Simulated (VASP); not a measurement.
# Hf3Cu (Pm-3m) in VASP: a series of runs

Runs on Hf3Cu. Level: PBE. Tasks: single point, relaxation of cell and atoms.

Program: VASP 6.6.1. These are calculated values, not measurements. Logs are shortened: lines on timing, memory, paths and dates and some standing lists are left out, and cuts for length are marked.

### 1 The cell of the first run

It takes space group Pm-3m (No. 221, cubic). The conventional cell has a = 4.279 Å, b = 4.279 Å, c = 4.279 Å, α = 90.00°, β = 90.00°, γ = 90.00°. Hf (site symmetry 4/mmm) has 8 Hf at 3.03 Å and 4 Cu at 3.03 Å within 4.0 Å. Cu (site symmetry m-3m) has 12 Hf at 3.03 Å within 4.0 Å.

The cell was generated, and may not be a known phase.

### 2 Single point, PBE

The input, INCAR:

```
PREC = Accurate
ENCUT = 600
EDIFF = 1E-6
ISMEAR = 0
SIGMA = 0.2
LREAL = False
LASPH = True
NELM = 120
ALGO = Normal
ISIF = 2
LWAVE = False
LCHARG = False
GGA = PE
NBANDS = 28
GGA_COMPAT = False
```

The input, KPOINTS:

```
regular mesh
0
Gamma
  5 5 5
```

The input, POSCAR:

```
Hf3Cu
1.0
    4.2789225598      0.0000000000      0.0000000000
    0.0000000000      4.2789225598      0.0000000000
    0.0000000000      0.0000000000      4.2789225598
Hf Cu
3 1
Direct
    0.5000000000      0.5000000000      0.0000000000
    0.5000000000      0.0000000000      0.5000000000
    0.0000000000      0.5000000000      0.5000000000
    0.0000000000      0.0000000000      0.0000000000
```

Potentials or basis: VASP PAW PBE potentials, release 64 (Hf_pv, Cu).

The run is started by

```console
cat potpaw_PBE.64/Hf_pv/POTCAR potpaw_PBE.64/Cu/POTCAR > POTCAR
mpirun -np 1 vasp_std > vasp.out
```

OUTCAR:

```text
PREC = Accurate
   ENCUT = 600
   EDIFF = 1E-6
   ISMEAR = 0
   LREAL = False
   LASPH = True
   NELM = 120
   ISIF = 2
   GGA = PE

 ion  position               nearest neighbor table
   1  0.500  0.500  0.000-   2 3.03   3 3.03   4 3.03   2 3.03   3 3.03   2 3.03   4 3.03   2 3.03
                             3 3.03   4 3.03   3 3.03   4 3.03
   2  0.500  0.000  0.500-   1 3.03   3 3.03   4 3.03   1 3.03   4 3.03   1 3.03   3 3.03   1 3.03
                             3 3.03   4 3.03   4 3.03   3 3.03
   3  0.000  0.500  0.500-   1 3.03   2 3.03   4 3.03   1 3.03   4 3.03   2 3.03   4 3.03   4 3.03
                             1 3.03   2 3.03   1 3.03   2 3.03
   4  0.000  0.000  0.000-   1 3.03   2 3.03   3 3.03   2 3.03   3 3.03   1 3.03   3 3.03   3 3.03
                             1 3.03   2 3.03   2 3.03   1 3.03

  LATTYP: Found a simple cubic cell.
 ALAT       =     4.2789225598

  Lattice vectors:

 A1 = (   4.2789225598,   0.0000000000,   0.0000000000)
 A2 = (   0.0000000000,   4.2789225598,   0.0000000000)
 A3 = (   0.0000000000,   0.0000000000,   4.2789225598)

Analysis of symmetry for initial positions (statically):
=====================================================================
 Subroutine PRICEL returns:
 Original cell was already a primitive cell.

 Routine SETGRP: Setting up the symmetry group for a
 simple cubic supercell.

 Subroutine GETGRP returns: Found 48 space group operations
 (whereof 48 operations were pure point group operations)
 out of a pool of 48 trial point group operations.

The static configuration has the point symmetry O_h .

Analysis of symmetry for dynamics (positions and initial velocities):
=====================================================================
 Subroutine PRICEL returns:
 Original cell was already a primitive cell.

 Routine SETGRP: Setting up the symmetry group for a
 simple cubic supercell.

 Subroutine GETGRP returns: Found 48 space group operations
 (whereof 48 operations were pure point group operations)
 out of a pool of 48 trial point group operations.

The dynamic configuration has the point symmetry O_h .

 Subroutine INISYM returns: Found 48 space group operations
 (whereof 48 operations are pure point group operations),
 and found     1 'primitive' translations

----------------------------------------------------------------------------------------

                                     Primitive cell

  volume of cell :      78.3436

[... 76 lines left out ...]
   NELM   =    120;   NELMIN=  2; NELMDL= -5     # of ELM steps
   EDIFF  = 0.1E-05   stopping-criterion for ELM
   LREAL  =      F    real-space projection
   EDIFFG = 0.1E-04   stopping-criterion for IOM
   NSW    =      0    number of steps for IOM
   IBRION =     -1    ionic relax: 0-MD 1-quasi-New 2-CG
   NFREE  =      0    steps in history (QN), initial steepest desc. (CG)
   ISIF   =      2    stress and relaxation
   ISYM   =      2    0-nonsym 1-usesym 2-fastsym
   POTIM  = 0.5000    time-step for ionic-motion
   TEBEG  =    0.0;   TEEND  =   0.0 temperature during run
   PSTRESS=    0.0 pullay stress
   NELECT =      41.0000    total number of electrons
   NUPDOWN=      -1.0000    fix difference up-down
   EMIN   =  10.00;   EMAX   =-10.00  energy-range for DOS
   EFERMI =   0.00;   METHOD = LEGACY
   ISMEAR =     0;   SIGMA  =   0.20  broadening in eV -4-tet -1-fermi 0-gaus
   EFERMI_NEDOS =   21; number of points for ismear=-14 and -15
   IALGO  =     38    algorithm
   IMIX   =      4    mixing-type and parameters
     AMIX     =   0.40;   BMIX     =  1.00
     AMIX_MAG =   1.60;   BMIX_MAG =  1.00
  volume/ion in A,a.u.               =      19.59       132.17
  Fermi-wavevector in a.u.,A,eV,Ry     =   1.319274  2.493066 23.680723  1.740484
  Thomas-Fermi vector in A             =   2.449184
   LORBIT       =      0    0 simple, 1 ext, 2 COOP (PROOUT), +10 PAW based schemes
   GGA     = PE    functional components
   LHFCALC =     F    Hartree Fock is set to
   AEXX    =    0.0000 exact exchange contribution
   IVDW    =     0    specifies the selected vdW correction
   LEPSILON=     F    determine dielectric tensor
   LRPA    =     F    only Hartree local field effects (RPA)
 non-spin polarized calculation
 Gauss-broadening in eV      SIGMA  =   0.20
  energy-cutoff  :      600.00
  volume of cell :       78.34
 maximum number of plane-waves:      2622
 NGX is ok and might be reduce to    36

 number of electron      40.9999983 magnetization

 Free energy of the ion-electron system (eV)
  ---------------------------------------------------
  ext. energy  EPLUGINS =         0.00000000
  ---------------------------------------------------
  free energy    TOTEN  =       -33.21209843 eV

  energy without entropy =      -33.10817383  energy(sigma->0) =      -33.16013613

 E-fermi :   4.9985     XC(G=0): -11.5239

 val. band max:        4.9286286959   @ k =   0.4000   0.4000   0.4000
 cond. band min:       5.0371192023   @ k =   0.4000   0.4000   0.2000
 fundamental gap:      0.1084905064
 Fermi energy:         4.9984943623

 k-point     1 :       0.0000    0.0000    0.0000
  band No.  band energies     occupation
      1     -25.5936      2.00000
      2     -25.5936      2.00000
      3     -25.5936      2.00000
      4     -25.1031      2.00000
      5     -25.1031      2.00000
      6     -25.1031      2.00000
[... 299 lines left out ...]
     27       8.5687      0.00000
     28       8.7978      0.00000

------------------------ aborting loop because EDIFF is reached ----------------------------------------

  FORCE on cell =-STRESS in cart. coord.  units (eV):
  Direction    XX          YY          ZZ          XY          YZ          ZX
  --------------------------------------------------------------------------------------
  -------------------------------------------------------------------------------------
  Total       -0.1408681     -0.1408681     -0.1408681     -0.0000000     -0.0000000      0.0000000
  in kB       -2.8808446     -2.8808446     -2.8808446     -0.0000000     -0.0000000      0.0000000
  external PRESSURE =      -2.8808446 kB  Pullay stress =       0.0000000 kB

 VOLUME and BASIS-vectors are now :
 -----------------------------------------------------------------------------
  energy-cutoff  :      600.00
  volume of cell :       78.34
      direct lattice vectors                 reciprocal lattice vectors
     4.278922560  0.000000000  0.000000000     0.233703692  0.000000000  0.000000000
     0.000000000  4.278922560  0.000000000     0.000000000  0.233703692  0.000000000
     0.000000000  0.000000000  4.278922560     0.000000000  0.000000000  0.233703692

 POSITION                                       TOTAL-FORCE (eV/Angst)
 -----------------------------------------------------------------------------------
      2.13946      2.13946      0.00000         0.000000      0.000000      0.000000
      2.13946      0.00000      2.13946         0.000000      0.000000      0.000000
      0.00000      2.13946      2.13946         0.000000      0.000000      0.000000
      0.00000      0.00000      0.00000         0.000000      0.000000      0.000000
 -----------------------------------------------------------------------------------
    total drift:                                0.000000      0.000000      0.000000

  FREE ENERGIE OF THE ION-ELECTRON SYSTEM (eV)
  ---------------------------------------------------
  free  energy   TOTEN  =       -33.2120984313 eV

  energy  without entropy=      -33.1081738347  energy(sigma->0) =      -33.16013613
```

OSZICAR:

```text
N       E                     dE             d eps       ncg     rms          rms(c)
DAV:   1     0.285540771543E+03    0.28554E+03   -0.22355E+04   560   0.178E+03
DAV:   2    -0.154069763569E+02   -0.30095E+03   -0.29203E+03   580   0.438E+02
DAV:   3    -0.358358739600E+02   -0.20429E+02   -0.19482E+02   772   0.933E+01
[... 12 lines left out ...]
DAV:  16    -0.332121595984E+02   -0.22790E-04   -0.62302E-05   712   0.539E-02    0.974E-02
DAV:  17    -0.332121364045E+02    0.23194E-04   -0.92448E-06   656   0.636E-02    0.778E-02
DAV:  18    -0.332120978844E+02    0.38520E-04   -0.87306E-05   660   0.198E-01    0.130E-02
DAV:  19    -0.332120983759E+02   -0.49150E-06   -0.16489E-05   676   0.337E-02    0.190E-02
DAV:  20    -0.332120984313E+02   -0.55429E-07   -0.51933E-07   340   0.168E-02
   1 F= -.33212098E+02 E0= -.33160136E+02  d E =-.103925E+00
```

stdout:

```text
POSCAR found type information on POSCAR HfCu
 POSCAR found :  2 types and       4 ions
 scaLAPACK will be used
 LDA part: xc-table for (Slater+PW92), standard interpolation
 POSCAR, INCAR and KPOINTS ok, starting setup
 FFT: planning ... GRIDC
 FFT: planning ... GRID_SOFT
 FFT: planning ... GRID
 WAVECAR not read
 entering main loop
```

Run time: 55 s. Hardware: 1 thread of Intel Xeon 8481C, shared host; peak memory 0.21 GiB.

Results:

* Free energy: -33.2121 eV
* Pressure: -0.3 GPa
* Band gap on the k mesh: zero (an odd number of electrons rules out a gap without spin polarisation)

Levels at points of the mesh, in eV from the Fermi level:
| k point | band 17 | band 18 | band 19 | band 20 | band 21 | band 22 | band 23 | band 24 | band 25 | band 26 |
| --- | --- | --- | --- | --- | --- | --- | --- | --- | --- | --- |
| (0.00, 0.00, 0.00) | -0.79 | -0.79 | -0.79 | -0.53 | -0.53 | 2.48 | 2.48 | 2.48 | 3.85 | 3.85 |

Caveat: spin-orbit coupling is left out, which moves the levels of the heavy elements.

### 3 Relaxation of cell and atoms, PBE

This run uses another cell than the first one, of 19.26 Å³/atom.

The input, INCAR:

```
SYSTEM = Hf3Cu
ALGO = Normal
EDIFF = 1E-7
EDIFFG = -0.08
ENCUT = 600
GGA = PE
GGA_COMPAT = .FALSE.
IBRION = 2
ISIF = 3
ISMEAR = 0
LASPH = .TRUE.
LCHARG = .FALSE.
LREAL = .FALSE.
LWAVE = .FALSE.
NELM = 120
NELMIN = 4
NSW = 36
PREC = Accurate
SIGMA = 0.2
```

The input, KPOINTS:

```
k-points
0
G
  5 5 5
  0 0 0
```

The input, POSCAR:

```
Hf3Cu
1.0
    4.2551826800      0.0000000000      0.0000000000
    0.0000000000      4.2551826800      0.0000000000
    0.0000000000      0.0000000000      4.2551826800
Hf Cu
3 1
Direct
    0.5000000000      0.5000000000      0.0000000000
    0.5000000000      0.0000000000      0.5000000000
    0.0000000000      0.5000000000      0.5000000000
    0.0000000000      0.0000000000      0.0000000000
```

Potentials or basis: VASP PAW PBE potentials, release 64 (Hf_pv, Cu).

The run is started by

```console
cat potpaw_PBE.64/Hf_pv/POTCAR potpaw_PBE.64/Cu/POTCAR > POTCAR
mpirun -np 1 vasp_std > vasp.out
```

It took 83 s on 1 thread of Intel Xeon 8481C, shared host; peak memory 0.22 GiB.

It converged, with:

* Free energy: -33.2122 eV
* Relaxed volume: 19.52 Å³/atom
* Relaxed cell: a = 4.274 Å, b = 4.274 Å, c = 4.274 Å, α = 90.00°, β = 90.00°, γ = 90.00°
* Space group after relaxing (to 0.1 Å): Pm-3m (No. 221)
* Energy gained by relaxing: 1.2 meV/atom
* Ionic steps: 3
* Pressure after relaxing: 0.0 GPa
* Band gap on the k mesh: zero (an odd number of electrons rules out a gap without spin polarisation)

The path:
```tsv
step	energy change (eV)	largest force (eV/Å)	pressure (GPa)	volume (Å³)
1	0.0000	0.0000	1.48	77.05
2	-0.0011	0.0000	-1.24	79.04
3	-0.0048	0.0000	-0.01	78.10
```

Final structure:
```xyz
4
Lattice="4.2745 0.0000 0.0000 0.0000 4.2745 0.0000 0.0000 0.0000 4.2745" Properties=species:S:1:pos:R:3 pbc="T T T"
Hf    2.1372    2.1372    0.0000
Hf    2.1372    0.0000    2.1372
Hf    0.0000    2.1372    2.1372
Cu    0.0000    0.0000    0.0000
```

Levels at points of the mesh, in eV from the Fermi level:
```tsv
k point	band 17	band 18	band 19	band 20	band 21	band 22	band 23	band 24
(0.00, 0.00, 0.00)	-0.79	-0.79	-0.79	-0.53	-0.53	2.49	2.49	2.49
```

Caveat: spin-orbit coupling is left out, which moves the levels of the heavy elements.

### 4 Relaxation of cell and atoms, PBE

This run uses another cell than the first one, of 21.89 Å³/atom.

The input, INCAR:

```
SYSTEM = Hf3Cu
PREC = Accurate
ENCUT = 600
EDIFF = 1E-7
ISMEAR = 0
SIGMA = 0.2
LREAL = .False.
LASPH = .True.
NELM = 120
ALGO = Normal
ISIF = 3
LWAVE = .False.
LCHARG = .False.
GGA = PE
IBRION = 2
NSW = 36
EDIFFG = -0.08
GGA_COMPAT = .False.
NELMIN = 4
```

The input, KPOINTS:

```
Automatic mesh
0
Gamma
  5 5 5
  0 0 0
```

The input, POSCAR:

```
Hf3Cu
1.0
    4.4405589200      0.0000000000      0.0000000000
    0.0000000000      4.4405589200      0.0000000000
    0.0000000000      0.0000000000      4.4405589200
Hf Cu
3 1
Direct
    0.5000000000      0.0000000000      0.0000000000
    0.0000000000      0.5000000000      0.0000000000
    0.0000000000      0.0000000000      0.5000000000
    0.0000000000      0.0000000000      0.0000000000
```

The run is started by

```console
cat potpaw_PBE.64/Hf_pv/POTCAR potpaw_PBE.64/Cu/POTCAR > POTCAR
mpirun -np 1 vasp_std > vasp.out
```

Run time: 2.1 min. Hardware: 1 thread of Intel Xeon 8481C, shared host; peak memory 0.22 GiB.

The run converged. Its results:

| Item | Value |
| --- | --- |
| Free energy | -28.2310 eV |
| Relaxed volume | 29.53 Å³/atom |
| Relaxed cell | a = 4.907 Å, b = 4.907 Å, c = 4.907 Å, α = 90.00°, β = 90.00°, γ = 90.00° |
| Space group after relaxing (to 0.1 Å) | Pm-3m (No. 221) |
| Energy gained by relaxing | 740.9 meV/atom |
| Ionic steps | 5 |
| Pressure after relaxing | 0.1 GPa |
| Band gap on the k mesh | zero (an odd number of electrons rules out a gap without spin polarisation) |

Step by step:
```csv
step,energy change (eV),largest force (eV/Å),pressure (GPa),volume (Å³)
1,0.0000,0.0000,39.56,87.56
2,0.1100,0.0000,-11.94,175.48
3,-2.9514,0.0000,-1.33,120.91
4,-2.9619,0.0000,-0.56,119.28
5,-2.9635,0.0000,0.13,118.14
```

Final structure:
```cif
data_structure
_symmetry_space_group_name_H-M 'P 1'
_symmetry_Int_Tables_number 1
_cell_length_a 4.9068
_cell_length_b 4.9068
_cell_length_c 4.9068
_cell_angle_alpha 90.000
_cell_angle_beta 90.000
_cell_angle_gamma 90.000
_cell_volume 118.14
loop_
_atom_site_label
_atom_site_type_symbol
_atom_site_fract_x
_atom_site_fract_y
_atom_site_fract_z
_atom_site_occupancy
Hf1 Hf 0.50000 0.00000 0.00000 1
Hf2 Hf 0.00000 0.50000 0.00000 1
Hf3 Hf 0.00000 0.00000 0.50000 1
Cu1 Cu 0.00000 0.00000 0.00000 1
```

Levels at points of the mesh, in eV from the Fermi level:
| k point | band 19 | band 20 | band 21 | band 22 | band 23 | band 24 |
| --- | --- | --- | --- | --- | --- | --- |
| (0.00, 0.00, 0.00) | -0.13 | -0.13 | -0.13 | 1.01 | 1.01 | 1.01 |

Caveat: the volume moved by over 15 % at a fixed basis, so the end points are rough; the highest band is partly filled, so the run has too few bands; spin-orbit coupling is left out, which moves the levels of the heavy elements.

### 5 Summary

```tsv
task	cell	gap on the mesh (eV)	pressure (GPa)	relaxed volume (Å³/atom)
single point	a = 4.279 Å, 4 atoms, atomic positions A	none	-0.3	-
relaxation of cell and atoms	relaxed from a = 4.255 Å, 4 atoms, atomic positions A	none	0.0	19.52
relaxation of cell and atoms	relaxed from a = 4.441 Å, 4 atoms, atomic positions B	none	0.1	29.53
```

Alike in all rows: level PBE; potentials or basis VASP PAW PBE potentials, release 64 (Hf_pv, Cu); no spin polarisation; k mesh 5 × 5 × 5; cutoff (eV) 600; smearing gaussian 0.2 eV.

Caveats: spin-orbit coupling is left out, which moves the levels of the heavy elements; the volume moved by over 15 % at a fixed basis, so the end points are rough (at least some runs); the highest band is partly filled, so the run has too few bands (at least some runs).

Absolute energies hang on the potentials; compare differences alone.

The gap in the log of VASP goes by the Fermi energy; the results here count the filled bands.